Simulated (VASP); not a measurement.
# Te2W in VASP: single point with PBEsol+D3(BJ)

Aim: the single point of Te2W with PBEsol+D3(BJ).

All numbers are computed with VASP 6.6.1; they aren't measurements. Logs are shortened: lines on timing, memory, paths and dates and some standing lists are left out, and cuts for length are marked.

## (1) The cell of the first run

The cell holds a slab with vacuum, 3 atoms: a = 3.344 Å, b = 3.344 Å, c = 25.320 Å, α = 90.00°, β = 90.00°, γ = 120.00°.

## (2) Single point, PBEsol+D3(BJ)

INCAR

```
SYSTEM = Te2W
  ALGO = Normal
  DIPOL = 0.5 0.5 0.370
  EDIFF = 1E-6
  ENCUT = 400
  GGA = PS
  GGA_COMPAT = .False.
  IDIPOL = 3
  ISIF = 2
  ISMEAR = 0
  IVDW = 12
  LASPH = .True.
  LCHARG = .False.
  LDIPOL = .True.
  LREAL = .False.
  LWAVE = .False.
  NBANDS = 20
  NELM = 120
  NELMDL = -8
  PREC = Accurate
  SIGMA = 0.04
```

KPOINTS

```
k-points
0
Gamma
  12 12 1
  0 0 0
```

POSCAR

```
Te2W
1.0
    3.3444423630      0.0000000000      0.0000000000
   -1.6722211815      2.8963720478      0.0000000000
    0.0000000000      0.0000000000     25.3200000000
Te W
2 1
Direct
    0.6666666667      0.3333333333      0.2966570890
    0.6666666667      0.3333333333      0.4440737416
    0.3333333333      0.6666666667      0.3704681593
```

Potentials or basis: VASP PAW PBE potentials, release 64 (Te, W_sv).

On the command line:

```bash
cat potpaw_PBE.64/Te/POTCAR potpaw_PBE.64/W_sv/POTCAR > POTCAR
mpirun -np 1 vasp_std > vasp.out
```

OUTCAR:

```text
SYSTEM = Te2W
   EDIFF = 1E-6
   ENCUT = 400
   GGA = PS
   ISIF = 2
   ISMEAR = 0
   IVDW = 12
   LASPH = .True.
   LREAL = .False.
   NELM = 120
   NELMDL = -8
   PREC = Accurate
 IVDW          = 12

 ion  position               nearest neighbor table
   1  0.667  0.333  0.297-   3 2.69   3 2.69   3 2.69
   2  0.667  0.333  0.444-   3 2.68   3 2.68   3 2.68
   3  0.333  0.667  0.370-   2 2.68   2 2.68   2 2.68   1 2.69   1 2.69   1 2.69

  LATTYP: Found a hexagonal cell.
 ALAT       =     3.3444423630
 C/A-ratio  =     7.5707688313

  Lattice vectors:

 A1 = (   3.3444423630,   0.0000000000,   0.0000000000)
 A2 = (  -1.6722211815,   2.8963720478,   0.0000000000)
 A3 = (   0.0000000000,   0.0000000000,  25.3200000000)

Analysis of symmetry for initial positions (statically):
=====================================================================
 Subroutine PRICEL returns:
 Original cell was already a primitive cell.

 Routine SETGRP: Setting up the symmetry group for a
 hexagonal supercell.

 Subroutine GETGRP returns: Found  6 space group operations
 (whereof  6 operations were pure point group operations)
 out of a pool of 24 trial point group operations.

The static configuration has the point symmetry C_3v.

Analysis of symmetry for dynamics (positions and initial velocities):
=====================================================================
 Subroutine PRICEL returns:
 Original cell was already a primitive cell.

 Routine SETGRP: Setting up the symmetry group for a
 hexagonal supercell.

 Subroutine GETGRP returns: Found  6 space group operations
 (whereof  6 operations were pure point group operations)
 out of a pool of 24 trial point group operations.

The dynamic configuration has the point symmetry C_3v.

 Subroutine INISYM returns: Found  6 space group operations
 (whereof  6 operations are pure point group operations),
 and found     1 'primitive' translations

----------------------------------------------------------------------------------------

                                     Primitive cell

  volume of cell :     245.2685

  direct lattice vectors                    reciprocal lattice vectors
     3.344442363  0.000000000  0.000000000     0.299003508  0.172629756  0.000000000
    -1.672221182  2.896372048  0.000000000     0.000000000  0.345259512  0.000000000
     0.000000000  0.000000000 25.320000000     0.000000000  0.000000000  0.039494471

  length of vectors
     3.344442363  3.344442363 25.320000000     0.345259512  0.345259512  0.039494471

  position of ions in fractional coordinates (direct lattice)
     0.666666667  0.333333333  0.296657089
     0.666666667  0.333333333  0.444073742
     0.333333333  0.666666667  0.370468159

  ion indices of the primitive-cell ions
   primitive index   ion index
                 1           1
                 2           2
                 3           3

----------------------------------------------------------------------------------------

 KPOINTS: k-points

Automatic generation of k-mesh.
 Grid dimensions read from file:
 generate k-points for:   12   12    1

 Generating k-lattice:

  Cartesian coordinates                     Fractional coordinates (reciprocal lattice)
     0.024916959  0.014385813  0.000000000     0.083333333  0.000000000  0.000000000
     0.000000000  0.028771626  0.000000000     0.000000000  0.083333333  0.000000000
     0.000000000  0.000000000  0.039494471     0.000000000  0.000000000  1.000000000

  Length of vectors
     0.028771626  0.028771626  0.039494471

  Shift w.r.t. Gamma in fractional coordinates (k-lattice)
     0.000000000  0.000000000  0.000000000

 Subroutine IBZKPT returns following result:
 ===========================================

 Found     19 irreducible k-points:

 Following reciprocal coordinates:
            Coordinates               Weight
  0.000000  0.000000  0.000000      1.000000
  0.083333  0.000000  0.000000      6.000000
  0.166667  0.000000  0.000000      6.000000
  0.250000  0.000000  0.000000      6.000000
  0.333333  0.000000  0.000000      6.000000
  0.416667  0.000000  0.000000      6.000000
[... 11 lines left out ...]
  0.333333  0.250000  0.000000     12.000000
  0.333333  0.333333  0.000000      2.000000
   k-points           NKPTS =     19   k-points in BZ     NKDIM =     19   number of bands    NBANDS=     20
   number of dos      NEDOS =    301   number of ions     NIONS =      3
   total plane-waves  NPLWV =  96768
   dimension x,y,z NGX =    24 NGY =   24 NGZ =  168
   dimension x,y,z NGXF=    48 NGYF=   48 NGZF=  336
   ions per type =               2   1
   NGX,Y,Z   is equivalent  to a cutoff of  11.93, 11.93, 11.03 a.u.
   NGXF,Y,Z  is equivalent  to a cutoff of  23.86, 23.86, 22.06 a.u.
 SYSTEM =  Te2W
   PREC   = accura    normal or accurate (medium, high low for compatibility)
   ISTART =      0    job   : 0-new  1-cont  2-samecut
   ICHARG =      2    charge: 1-file 2-atom 10-const
   ISPIN  =      1    spin polarized calculation?
   LNONCOLLINEAR =      F non collinear calculations
   LSORBIT =      F    spin-orbit coupling
   LASPH  =      T    aspherical Exc in radial PAW
   ENCUT  =  400.0 eV  29.40 Ry    5.42 a.u.   5.45  5.45 41.29*2*pi/ulx,y,z
   NELM   =    120;   NELMIN=  2; NELMDL= -8     # of ELM steps
   EDIFF  = 0.1E-05   stopping-criterion for ELM
   LREAL  =      F    real-space projection
   EDIFFG = 0.1E-04   stopping-criterion for IOM
   NSW    =      0    number of steps for IOM
   IBRION =     -1    ionic relax: 0-MD 1-quasi-New 2-CG
   NFREE  =      0    steps in history (QN), initial steepest desc. (CG)
   ISIF   =      2    stress and relaxation
   ISYM   =      2    0-nonsym 1-usesym 2-fastsym
   POTIM  = 0.5000    time-step for ionic-motion
   TEBEG  =    0.0;   TEEND  =   0.0 temperature during run
   PSTRESS=    0.0 pullay stress
   NELECT =      26.0000    total number of electrons
   NUPDOWN=      -1.0000    fix difference up-down
   EMIN   =  10.00;   EMAX   =-10.00  energy-range for DOS
   EFERMI =   0.00;   METHOD = LEGACY
   ISMEAR =     0;   SIGMA  =   0.04  broadening in eV -4-tet -1-fermi 0-gaus
   EFERMI_NEDOS =   21; number of points for ismear=-14 and -15
   IALGO  =     38    algorithm
   IMIX   =      4    mixing-type and parameters
     AMIX     =   0.40;   BMIX     =  1.00
     AMIX_MAG =   1.60;   BMIX_MAG =  1.00
  volume/ion in A,a.u.               =      81.76       551.72
  Fermi-wavevector in a.u.,A,eV,Ry     =   0.774792  1.464145  8.167622  0.600303
  Thomas-Fermi vector in A             =   1.876924
   LORBIT       =      0    0 simple, 1 ext, 2 COOP (PROOUT), +10 PAW based schemes
   GGA     = PS    functional components
   LHFCALC =     F    Hartree Fock is set to
   AEXX    =    0.0000 exact exchange contribution
   IVDW    =    12    specifies the selected vdW correction
   LEPSILON=     F    determine dielectric tensor
   LRPA    =     F    only Hartree local field effects (RPA)
 non-spin polarized calculation
 Gauss-broadening in eV      SIGMA  =   0.04
  energy-cutoff  :      400.00
  volume of cell :      245.27
 maximum number of plane-waves:      4547
 NGX is ok and might be reduce to    24
   NGX = 11   NGY = 11   NGZ = 83

 dipolmoment           0.000000      0.000000     -0.000000 electrons x Angstroem

 number of electron      26.0000001 magnetization

 dipolmoment           0.000000      0.000000      0.000343 electrons x Angstroem

 Free energy of the ion-electron system (eV)
  ---------------------------------------------------
  ext. energy  EPLUGINS =         0.00000000
  ---------------------------------------------------
  free energy    TOTEN  =       -20.87817066 eV

  energy without entropy =      -20.87817066  energy(sigma->0) =      -20.87817066

 E-fermi :  -0.3850     XC(G=0):  -3.5507

 val. band max:       -0.7944275244   @ k =   0.5000   0.0000   0.0000
 cond. band min:       0.3571338273   @ k =   0.1667   0.1667   0.0000
 fundamental gap:      1.1515613517
 Fermi energy:        -0.3850176586

 k-point     1 :       0.0000    0.0000    0.0000
  band No.  band energies     occupation
      1     -74.4845      2.00000
      2     -38.8365      2.00000
      3     -38.6130      2.00000
      4     -38.6130      2.00000
      5     -14.5560      2.00000
      6     -13.4344      2.00000
[... 12 lines left out ...]
     19       3.3787      0.00000
     20       3.9284      0.00000

 k-point     2 :       0.0833    0.0000    0.0000
  band No.  band energies     occupation
      1     -74.4839      2.00000
      2     -38.8339      2.00000
      3     -38.6262      2.00000
      4     -38.6161      2.00000
      5     -14.4316      2.00000
      6     -13.3477      2.00000
[... 12 lines left out ...]
     19       3.5206      0.00000
     20       4.0659      0.00000

 k-point     3 :       0.1667    0.0000    0.0000
  band No.  band energies     occupation
      1     -74.4824      2.00000
      2     -38.8267      2.00000
      3     -38.6618      2.00000
      4     -38.6246      2.00000
      5     -14.0673      2.00000
      6     -13.0933      2.00000
[... 12 lines left out ...]
     19       3.9199      0.00000
     20       4.4238      0.00000

 k-point     4 :       0.2500    0.0000    0.0000
  band No.  band energies     occupation
      1     -74.4804      2.00000
      2     -38.8169      2.00000
      3     -38.7101      2.00000
      4     -38.6361      2.00000
      5     -13.4915      2.00000
      6     -12.6936      2.00000
[... 12 lines left out ...]
     19       4.5348      0.00000
     20       4.9839      0.00000

 k-point     5 :       0.3333    0.0000    0.0000
  band No.  band energies     occupation
      1     -74.4784      2.00000
      2     -38.8071      2.00000
      3     -38.7580      2.00000
      4     -38.6476      2.00000
      5     -12.7683      2.00000
      6     -12.2033      2.00000
[... 12 lines left out ...]
     19       5.0712      0.00000
     20       5.1077      0.00000

 k-point     6 :       0.4167    0.0000    0.0000
  band No.  band energies     occupation
      1     -74.4769      2.00000
      2     -38.7999      2.00000
      3     -38.7928      2.00000
      4     -38.6560      2.00000
      5     -12.0525      2.00000
      6     -11.7468      2.00000
[... 12 lines left out ...]
     19       4.9387      0.00000
     20       5.3362      0.00000

 k-point     7 :       0.5000    0.0000    0.0000
  band No.  band energies     occupation
      1     -74.4763      2.00000
      2     -38.8055      2.00000
      3     -38.7973      2.00000
      4     -38.6590      2.00000
      5     -11.7089      2.00000
      6     -11.5456      2.00000
[... 12 lines left out ...]
     19       4.9520      0.00000
     20       5.6994      0.00000
[... 162 lines left out ...]
 k-point    15 :       0.3333    0.1667    0.0000
  band No.  band energies     occupation
      1     -74.4763      2.00000
      2     -38.7973      2.00000
      3     -38.7813      2.00000
      4     -38.6838      2.00000
      5     -11.8125      2.00000
      6     -11.5775      2.00000
[... 12 lines left out ...]
     19       5.8778      0.00000
     20       6.0292      0.00000

 k-point    16 :       0.4167    0.1667    0.0000
  band No.  band energies     occupation
      1     -74.4758      2.00000
      2     -38.7950      2.00000
      3     -38.7897      2.00000
      4     -38.6890      2.00000
      5     -11.5036      2.00000
      6     -11.3928      2.00000
[... 12 lines left out ...]
     19       6.0698      0.00000
     20       6.0839      0.00000

 k-point    17 :       0.2500    0.2500    0.0000
  band No.  band energies     occupation
      1     -74.4763      2.00000
      2     -38.7973      2.00000
      3     -38.7698      2.00000
      4     -38.6954      2.00000
      5     -11.8444      2.00000
      6     -11.5879      2.00000
[... 12 lines left out ...]
     19       5.6096      0.00000
     20       6.1912      0.00000

 k-point    18 :       0.3333    0.2500    0.0000
  band No.  band energies     occupation
      1     -74.4756      2.00000
      2     -38.7937      2.00000
      3     -38.7721      2.00000
      4     -38.7149      2.00000
      5     -11.3862      2.00000
      6     -11.3005      2.00000
[... 12 lines left out ...]
     19       5.1533      0.00000
     20       6.1936      0.00000

 k-point    19 :       0.3333    0.3333    0.0000
  band No.  band energies     occupation
      1     -74.4753      2.00000
      2     -38.7924      2.00000
      3     -38.7562      2.00000
      4     -38.7388      2.00000
      5     -11.2180      2.00000
      6     -11.1897      2.00000
[... 12 lines left out ...]
     19       4.6411      0.00000
     20       6.1683      0.00000

------------------------ aborting loop because EDIFF is reached ----------------------------------------

 vacuum level on the upper side and lower side of the slab       (xc-potential included)        -0.004        -0.010

 Edisp (eV)   -1.14636

 E8    (eV) :    -0.8255

  FORCE on cell =-STRESS in cart. coord.  units (eV):
  Direction    XX          YY          ZZ          XY          YZ          ZX
  --------------------------------------------------------------------------------------
  -------------------------------------------------------------------------------------
  Total       2.68320     2.68320     0.29720     0.00000     0.00000     0.00000
  in kB      17.52761    17.52761     1.94141     0.00000     0.00000     0.00000
  external pressure =       12.33 kB  Pullay stress =        0.00 kB

 VOLUME and BASIS-vectors are now :
 -----------------------------------------------------------------------------
  energy-cutoff  :      400.00
  volume of cell :      245.27
      direct lattice vectors                 reciprocal lattice vectors
     3.344442363  0.000000000  0.000000000     0.299003508  0.172629756  0.000000000
    -1.672221182  2.896372048  0.000000000     0.000000000  0.345259512  0.000000000
     0.000000000  0.000000000 25.320000000     0.000000000  0.000000000  0.039494471

 POSITION                                       TOTAL-FORCE (eV/Angst)
 -----------------------------------------------------------------------------------
      1.67222      0.96546      7.51136        -0.000000     -0.000000     -0.052277
      1.67222      0.96546     11.24395        -0.000000     -0.000000      0.119192
     -0.00000      1.93091      9.38025         0.000000      0.000000     -0.066915
 -----------------------------------------------------------------------------------
    total drift:                                0.000000     -0.000000      0.000065

  FREE ENERGIE OF THE ION-ELECTRON SYSTEM (eV)
  ---------------------------------------------------
  free  energy   TOTEN  =       -22.0245267225 eV

  energy  without entropy=      -22.0245267225  energy(sigma->0) =      -22.02452672

 vacuum level on the upper side and lower side of the slab         3.792         3.786
```

Run time: 2.3 min. Hardware: 1 thread of Intel Xeon 8481C, shared host; peak memory 0.33 GiB.

Results:

```yaml
Free_energy: -22.0245 eV
Largest_force: 0.119 eV/Å
Band_gap_on_the_k_mesh: 1.15 eV (least direct gap 1.57 eV)
Dispersion_energy_per_atom: -0.382 eV
```

Forces in eV/Å, atoms in the order of the input:
```
Te   0.000  0.000 -0.052
Te   0.000  0.000  0.119
W    0.000  0.000 -0.067
```

Caveat: the PAW data sets were made with another functional, which shifts forces and pressure a little; spin-orbit coupling is left out, which moves the levels of the heavy elements.
